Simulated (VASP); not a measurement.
Here is a VASP 6.6.1 calculation.

INCAR

```
SYSTEM = Si2C
  ALGO = Normal
  EDIFF = 1E-7
  EDIFFG = -0.01
  ENCUT = 800
  GGA = PE
  GGA_COMPAT = .False.
  IBRION = 2
  ISIF = 3
  ISMEAR = 0
  KPAR = 8
  LASPH = .True.
  LCHARG = .False.
  LREAL = .False.
  LWAVE = .False.
  NELM = 120
  NELMIN = 4
  NSW = 100
  PREC = Accurate
  SIGMA = 0.1
```

File KPOINTS:

```
k-points
0
Gamma
  18 18 18
  0 0 0
```

The input POSCAR:

```
Si2C
1.0
    0.0000000000      2.0057989994      4.3926718630
    1.8207820814      0.0000000000      4.3926718630
    1.8207820814      2.0057989994      0.0000000000
Si C
2 1
Direct
    0.1347404060      0.1347404060      0.8652595940
    0.8652595940      0.8652595940      0.1347404060
    0.5000000000      0.5000000000      0.5000000000
```

Potentials or basis: VASP PAW PBE potentials, release 64 (Si, C).

The run is started by

```bash
$ cat potpaw_PBE.64/Si/POTCAR potpaw_PBE.64/C/POTCAR > POTCAR
$ mpirun -np 8 vasp_std > vasp.out
```

Task: Estimate the relaxed volume.

Result: 13.07 Å³/atom.

Task: Estimate the relaxed cell.

Result: a = 5.478 Å, b = 4.779 Å, c = 3.345 Å, α = 82.78°, β = 59.93°, γ = 37.29°.

Final structure:
```
CELL_PARAMETERS angstrom
0.00000 3.03032 4.56378
1.41726 0.00000 4.56378
1.41726 3.03032 0.00000
ATOMIC_POSITIONS crystal
Si 0.13889 0.13889 0.86111
Si 0.86111 0.86111 0.13889
C 0.50000 0.50000 0.50000
```

Caveat: the volume moved by over 15 % at a fixed basis, so the end points are rough.

The PBE cell relaxation behind this (3 atoms in its input) took 51 min (wall time) on 8 MPI ranks of Intel Xeon Platinum 8175M (Skylake/Cascade Lake). The host was shared with other jobs, which can slow a run.
